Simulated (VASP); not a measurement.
# SiC (P1) in VASP: single point with r2SCAN

Aim: the single point of SiC with r2SCAN.

Everything below comes from runs of VASP 6.6.1. Logs are shortened: lines on timing, memory, paths and dates and some standing lists are left out, and cuts for length are marked.

**1. The cell of the first run**

The typed cell holds 32 atoms: a = 6.155 Å, b = 6.155 Å, c = 10.077 Å, α = 90.00°, β = 90.00°, γ = 120.00°.

**2. Single point, r2SCAN**

POSCAR reads:

```
SiC
1.0
    6.1551095430      0.0000000000      0.0000000000
   -3.0775547715      5.3304812273      0.0000000000
    0.0000000000      0.0000000000     10.0767208995
Si C
16 16
Direct
    0.3310939620      0.1644391871      0.9350940742
    0.1673866197      0.3347228747      0.4452235052
    0.0076991575     -0.0051498165      0.6848869854
   -0.0113513043      0.0024228582      0.1960161465
    0.3275054642      0.6551776193      0.9373163248
    0.1760510761      0.8540591001      0.4387752766
    0.0083044703      0.5061514871      0.6826443908
    0.0062417394      0.5101597556      0.1924098146
    0.8191725798      0.1533308092      0.9498903557
    0.6760536459      0.3429138800      0.4316393243
    0.5120657687      0.0090935505      0.6922663701
    0.4974559201      0.0039137179      0.1887395730
    0.8364301878      0.6631834630      0.9419846093
    0.6533460474      0.8308458113      0.4369996990
    0.5123037520      0.5064977973      0.6854855929
    0.4904695551      0.4881092136      0.1834049011
    0.3353107666      0.1655582231      0.7462217198
    0.1651744776      0.3383306165      0.2546067342
   -0.0010970910      0.0042632173      0.4993485530
   -0.0041061745     -0.0040671750      0.0062679120
    0.3435262841      0.6712136949      0.7469502306
    0.1708943295      0.8504639275      0.2534518943
    0.0054411127      0.5124469787      0.4921800504
   -0.0036455654      0.4930067076      0.0059854789
    0.8461945965      0.1585549154      0.7534776517
    0.6728204859      0.3423428246      0.2465129306
    0.5100165114      0.0142536849      0.4995929777
    0.4907069309     -0.0106789608      0.0002290428
    0.8424955464      0.6647476745      0.7507097870
    0.6531222689      0.8278241329      0.2489790106
    0.5059090388      0.5008536539      0.4998741208
    0.5008847768      0.4950780028     -0.0026440149
```

INCAR.step1 reads:

```
  PREC = Accurate
  ENCUT = 520
  ISMEAR = -1
  SIGMA = 0.039
  LREAL = Auto
  LASPH = T
  NELM = 80
  NBANDS = 86
  GGA = PE
  ALGO = Normal
  EDIFF = 1E-4
  LWAVE = T
  LCHARG = F
```

INCAR.step2 reads:

```
  PREC = Accurate
  ENCUT = 520
  EDIFF = 1E-6
  ISMEAR = -1
  SIGMA = 0.039
  LREAL = Auto
  LASPH = T
  NELM = 80
  ALGO = Normal
  ISIF = 2
  LWAVE = F
  LCHARG = F
  METAGGA = R2SCAN
  LMIXTAU = T
  NBANDS = 86
  ISTART = 1
```

KPOINTS reads:

```
Automatic mesh
0
Gamma
  3 3 2
```

Potentials or basis: VASP PAW PBE potentials, release 64 (Si, C).

The run is started by

```bash
> cat potpaw_PBE.64/Si/POTCAR potpaw_PBE.64/C/POTCAR > POTCAR
> cp INCAR.step1 INCAR
> mpirun -np 1 vasp_std > vasp.out
> cp INCAR.step2 INCAR
> mpirun -np 1 vasp_std > vasp.out
```

OUTCAR:

```text
PREC = Accurate
   ENCUT = 520
   EDIFF = 1E-6
   ISMEAR = -1
   LREAL = Auto
   LASPH = T
   NELM = 80
   ISIF = 2
   METAGGA = R2SCAN
   ISTART = 1

 ion  position               nearest neighbor table
   1  0.331  0.164  0.935-  32 1.87  28 1.90  17 1.90  20 1.93   5 3.03  11 3.03  16 3.04   9 3.04
                             3 3.05  13 3.07  13 3.09  12 3.09  15 3.11   9 3.12   5 3.12
   2  0.167  0.335  0.445-  19 1.84  23 1.87  31 1.89  18 1.92   7 2.97   6 2.99   3 3.02  14 3.02
                            15 3.04  10 3.05   4 3.07  10 3.11   8 3.12  14 3.13
   3  0.008  0.995  0.685-  17 1.85  25 1.87  19 1.87  29 1.88   6 2.98   7 3.01   2 3.02  15 3.03
                             1 3.05  11 3.06  11 3.10  15 3.13  14 3.13  13 3.14   7 3.15
   4  0.989  0.002  0.196-  30 1.87  22 1.88  18 1.89  20 1.91   9 3.01  14 3.02  12 3.03   6 3.03
                            16 3.04   8 3.07   2 3.07   8 3.09  16 3.12  12 3.13  13 3.14
   5  0.328  0.655  0.937-  32 1.88  28 1.89  24 1.90  21 1.92   1 3.03  16 3.04  13 3.05   9 3.05
                             7 3.08   8 3.09  15 3.10  11 3.11  13 3.11   9 3.11   1 3.12  12 3.14
   6  0.176  0.854  0.439-  19 1.85  22 1.87  27 1.88  23 1.90   3 2.98   2 2.99  14 3.01   4 3.03
                            10 3.04  12 3.05   7 3.08   8 3.09  10 3.11  11 3.12  14 3.15
   7  0.008  0.506  0.683-  29 1.86  21 1.90  23 1.92  25 1.99   2 2.97   3 3.01  15 3.05  11 3.06
                             6 3.08   5 3.08  10 3.09  11 3.10  15 3.10   3 3.15  13 3.15
   8  0.006  0.510  0.192-  26 1.86  18 1.87  24 1.88  22 1.92  10 2.98  12 3.03  16 3.05  13 3.05
                             4 3.07   4 3.09   6 3.09   5 3.09   9 3.10  16 3.11   2 3.12  12 3.12
   9  0.819  0.153  0.950-  28 1.82  20 1.87  24 1.90  25 1.99  12 2.96   4 3.01   1 3.04   5 3.05
[... 17 lines left out ...]
  19  0.999  0.004  0.499-   2 1.84   6 1.85   3 1.87  14 1.95
  20  0.996  0.996  0.006-   9 1.87  13 1.89   4 1.91   1 1.93
  21  0.344  0.671  0.747-  15 1.88  11 1.88   7 1.90   5 1.92
  22  0.171  0.850  0.253-  12 1.86   6 1.87   4 1.88   8 1.92
[... 8 lines left out ...]
  31  0.506  0.501  0.500-  15 1.87  14 1.87  10 1.88   2 1.89
  32  0.501  0.495  0.997-   1 1.87  13 1.87  16 1.88   5 1.88

  LATTYP: Found a hexagonal cell.
 ALAT       =     6.1551095430
 C/A-ratio  =     1.6371310420

  Lattice vectors:

 A1 = (   6.1551095430,   0.0000000000,   0.0000000000)
 A2 = (  -3.0775547715,   5.3304812273,   0.0000000000)
 A3 = (   0.0000000000,   0.0000000000,  10.0767208995)

Analysis of symmetry for initial positions (statically):
=====================================================================
 Subroutine PRICEL returns:
 Original cell was already a primitive cell.

 Routine SETGRP: Setting up the symmetry group for a
 hexagonal supercell.

 Subroutine GETGRP returns: Found  1 space group operations
 (whereof  1 operations were pure point group operations)
 out of a pool of 24 trial point group operations.

The static configuration has the point symmetry C_1 .

Analysis of symmetry for dynamics (positions and initial velocities):
=====================================================================
 Subroutine PRICEL returns:
 Original cell was already a primitive cell.

 Routine SETGRP: Setting up the symmetry group for a
 hexagonal supercell.

 Subroutine GETGRP returns: Found  1 space group operations
 (whereof  1 operations were pure point group operations)
 out of a pool of 24 trial point group operations.

The dynamic configuration has the point symmetry C_1 .

 Subroutine INISYM returns: Found  1 space group operations
 (whereof  1 operations are pure point group operations),
 and found     1 'primitive' translations

----------------------------------------------------------------------------------------

                                     Primitive cell

  volume of cell :     330.6141

  direct lattice vectors                    reciprocal lattice vectors
     6.155109543  0.000000000  0.000000000     0.162466645  0.093800162  0.000000000
    -3.077554772  5.330481227  0.000000000     0.000000000  0.187600323  0.000000000
     0.000000000  0.000000000 10.076720899     0.000000000  0.000000000  0.099238632

  length of vectors
     6.155109543  6.155109543 10.076720899     0.187600323  0.187600323  0.099238632

  position of ions in fractional coordinates (direct lattice)
     0.331093962  0.164439187  0.935094074
     0.167386620  0.334722875  0.445223505
     0.007699157  0.994850183  0.684886985
     0.988648696  0.002422858  0.196016146
     0.327505464  0.655177619  0.937316325
     0.176051076  0.854059100  0.438775277
[... 24 lines left out ...]
     0.505909039  0.500853654  0.499874121
     0.500884777  0.495078003  0.997355985

  ion indices of the primitive-cell ions
   primitive index   ion index
                 1           1
                 2           2
                 3           3
                 4           4
                 5           5
                 6           6
[... 24 lines left out ...]
                31          31
                32          32

----------------------------------------------------------------------------------------

 KPOINTS: Automatic mesh

Automatic generation of k-mesh.
 Grid dimensions read from file:
 generate k-points for:    3    3    2

 Generating k-lattice:

  Cartesian coordinates                     Fractional coordinates (reciprocal lattice)
     0.054155548  0.031266721  0.000000000     0.333333333  0.000000000  0.000000000
     0.000000000  0.062533441  0.000000000     0.000000000  0.333333333  0.000000000
     0.000000000  0.000000000  0.049619316     0.000000000  0.000000000  0.500000000

  Length of vectors
     0.062533441  0.062533441  0.049619316

  Shift w.r.t. Gamma in fractional coordinates (k-lattice)
     0.000000000  0.000000000  0.000000000

 Subroutine IBZKPT returns following result:
 ===========================================

 Found     10 irreducible k-points:

 Following reciprocal coordinates:
            Coordinates               Weight
  0.000000  0.000000  0.000000      1.000000
  0.333333 -0.000000  0.000000      2.000000
  0.000000  0.333333  0.000000      2.000000
 -0.333333  0.333333  0.000000      2.000000
  0.333333  0.333333  0.000000      2.000000
  0.000000  0.000000  0.500000      1.000000
  0.333333 -0.000000  0.500000      2.000000
  0.000000  0.333333  0.500000      2.000000
 -0.333333  0.333333  0.500000      2.000000
  0.333333  0.333333  0.500000      2.000000
   k-points           NKPTS =     10   k-points in BZ     NKDIM =     10   number of bands    NBANDS=     86
   number of dos      NEDOS =    301   number of ions     NIONS =     32
   total plane-waves  NPLWV = 184320
   dimension x,y,z NGX =    48 NGY =   48 NGZ =   80
   dimension x,y,z NGXF=    96 NGYF=   96 NGZF=  160
   ions per type =              16  16
   NGX,Y,Z   is equivalent  to a cutoff of  12.96, 12.96, 13.20 a.u.
   NGXF,Y,Z  is equivalent  to a cutoff of  25.93, 25.93, 26.40 a.u.
 SYSTEM =  unknown system
   PREC   = accura    normal or accurate (medium, high low for compatibility)
   ISTART =      1    job   : 0-new  1-cont  2-samecut
   ICHARG =      0    charge: 1-file 2-atom 10-const
   ISPIN  =      1    spin polarized calculation?
   LNONCOLLINEAR =      F non collinear calculations
   LSORBIT =      F    spin-orbit coupling
   LASPH  =      T    aspherical Exc in radial PAW
   ENCUT  =  520.0 eV  38.22 Ry    6.18 a.u.  11.44 11.44 18.74*2*pi/ulx,y,z
   NELM   =     80;   NELMIN=  2; NELMDL=  0     # of ELM steps
   EDIFF  = 0.1E-05   stopping-criterion for ELM
   LREAL  =      T    real-space projection
   EDIFFG = 0.1E-04   stopping-criterion for IOM
   NSW    =      0    number of steps for IOM
   IBRION =     -1    ionic relax: 0-MD 1-quasi-New 2-CG
   NFREE  =      0    steps in history (QN), initial steepest desc. (CG)
   ISIF   =      2    stress and relaxation
   ISYM   =      2    0-nonsym 1-usesym 2-fastsym
   POTIM  = 0.5000    time-step for ionic-motion
   TEBEG  =    0.0;   TEEND  =   0.0 temperature during run
   PSTRESS=    0.0 pullay stress
   NELECT =     128.0000    total number of electrons
   NUPDOWN=      -1.0000    fix difference up-down
   EMIN   =  10.00;   EMAX   =-10.00  energy-range for DOS
   EFERMI =   0.00;   METHOD = LEGACY
   ISMEAR =    -1;   SIGMA  =   0.04  broadening in eV -4-tet -1-fermi 0-gaus
   EFERMI_NEDOS =   21; number of points for ismear=-14 and -15
   IALGO  =     38    algorithm
   IMIX   =      4    mixing-type and parameters
     AMIX     =   0.40;   BMIX     =  1.00
     AMIX_MAG =   1.60;   BMIX_MAG =  1.00
  volume/ion in A,a.u.               =      10.33        69.72
  Fermi-wavevector in a.u.,A,eV,Ry     =   1.193176  2.254775 19.370177  1.423668
  Thomas-Fermi vector in A             =   2.329196
   LORBIT       =      0    0 simple, 1 ext, 2 COOP (PROOUT), +10 PAW based schemes
   METAGGA = R2SCAN    functional components
   LHFCALC =     F    Hartree Fock is set to
   AEXX    =    0.0000 exact exchange contribution
   IVDW    =     0    specifies the selected vdW correction
   LEPSILON=     F    determine dielectric tensor
   LRPA    =     F    only Hartree local field effects (RPA)
 non-spin polarized calculation
  energy-cutoff  :      520.00
  volume of cell :      330.61
 maximum number of plane-waves:      8977
 NGX is ok and might be reduce to    48

 number of electron     128.0000002 magnetization

 Free energy of the ion-electron system (eV)
  ---------------------------------------------------
  ext. energy  EPLUGINS =         0.00000000
  ---------------------------------------------------
  free energy    TOTEN  =      -308.26850205 eV

  energy without entropy =     -308.26850205  energy(sigma->0) =     -308.26850205

 E-fermi :   9.0412     XC(G=0): -11.9384

 val. band max:        8.1347282537   @ k =   0.0000   0.0000   0.0000
 cond. band min:      10.5557293844   @ k =   0.0000   0.0000   0.0000
 fundamental gap:      2.4210011307
 Fermi energy:         9.0411596502

 k-point     1 :       0.0000    0.0000    0.0000
  band No.  band energies     occupation
      1      -8.2224      2.00000
      2      -7.0454      2.00000
      3      -6.9046      2.00000
      4      -4.8013      2.00000
      5      -4.7527      2.00000
      6      -4.6813      2.00000
[... 779 lines left out ...]
     75      14.1012      0.00000
     76      14.1606      0.00000
 [bands above 76 left out]

------------------------ aborting loop because EDIFF is reached ----------------------------------------

  FORCE on cell =-STRESS in cart. coord.  units (eV):
  Direction    XX          YY          ZZ          XY          YZ          ZX
  --------------------------------------------------------------------------------------
  -------------------------------------------------------------------------------------
  Total        2.9264336     -1.1563698     -1.2337268     -1.4273401     -0.2577368     -0.6059929
  in kB       14.1816845     -5.6038422     -5.9787190     -6.9169813     -1.2490092     -2.9366804
  external PRESSURE =       0.8663744 kB  Pullay stress =       0.0000000 kB

 VOLUME and BASIS-vectors are now :
 -----------------------------------------------------------------------------
  energy-cutoff  :      520.00
  volume of cell :      330.61
      direct lattice vectors                 reciprocal lattice vectors
     6.155109543  0.000000000  0.000000000     0.162466645  0.093800162  0.000000000
    -3.077554772  5.330481227  0.000000000     0.000000000  0.187600323  0.000000000
     0.000000000  0.000000000 10.076720899     0.000000000  0.000000000  0.099238632

 POSITION                                       TOTAL-FORCE (eV/Angst)
 -----------------------------------------------------------------------------------
      1.53185      0.87654      9.42268        -0.324550     -0.517338      0.255226
      0.00016      1.78423      4.48639         0.052081      0.679865     -1.347213
     -3.01432      5.30303      6.90141        -0.786575      0.230326      0.703877
      6.07778      0.01292      1.97520         0.741025      0.057803     -0.892946
     -0.00051      3.49241      9.44507        -0.087910      0.315796     -0.305090
     -1.54480      4.55255      4.42142         0.384744     -0.861752     -0.214376
[... 24 lines left out ...]
      1.57252      2.66979      5.03709        -0.459143      0.199814      0.049935
      1.55937      2.63900     10.05008        -0.338524     -0.157204      0.225573
 -----------------------------------------------------------------------------------
    total drift:                               -0.013891      0.003426      0.025893

  FREE ENERGIE OF THE ION-ELECTRON SYSTEM (eV)
  ---------------------------------------------------
  free  energy   TOTEN  =      -308.2685020544 eV

  energy  without entropy=     -308.2685020544  energy(sigma->0) =     -308.26850205
```

Run time: 15 min. Hardware: 1 thread of Intel Xeon Platinum 8488C (Sapphire Rapids), shared host; peak memory 0.55 GiB.

Results:

| Quantity | Value |
| --- | --- |
| Free energy | -308.2685 eV |
| Pressure | 0.1 GPa |
| Largest force | 2.622 eV/Å |
| Band gap on the k mesh | 2.42 eV |

Forces in eV/Å, atoms in the order of the input:
```
Si  -0.325 -0.517  0.255
Si   0.052  0.680 -1.347
Si  -0.787  0.230  0.704
Si   0.741  0.058 -0.893
Si  -0.088  0.316 -0.305
Si   0.385 -0.862 -0.214
Si   0.446 -1.102  0.745
Si   0.043  0.266 -0.150
Si   1.405  0.848 -2.045
Si  -0.318 -0.194  0.630
Si   0.566 -0.288 -0.759
Si  -0.053 -0.080 -0.252
Si  -0.068  0.267 -0.506
Si   1.039  0.428 -0.059
Si  -0.242 -0.529  0.518
Si  -0.118  1.124  0.665
C    0.442  0.619  0.551
C    0.105 -0.411 -0.138
C   -0.417 -0.427  0.258
C    0.210  0.022 -0.032
C   -0.387 -0.253  0.177
C   -0.117 -0.732 -0.283
C    0.392  0.045  1.400
C    0.205  0.149 -0.338
C   -1.224  1.192 -0.035
C   -0.234 -0.613  0.062
C   -0.312 -0.313  0.489
C   -0.608  0.074  0.394
C   -0.184  0.045  0.085
C    0.248 -0.084  0.148
C   -0.459  0.200  0.050
C   -0.339 -0.157  0.226
```

Caveat: the atoms stand as in a frame of molecular dynamics; the PAW data sets were made with another functional, which shifts forces and pressure a little. A k mesh can miss the band edges.
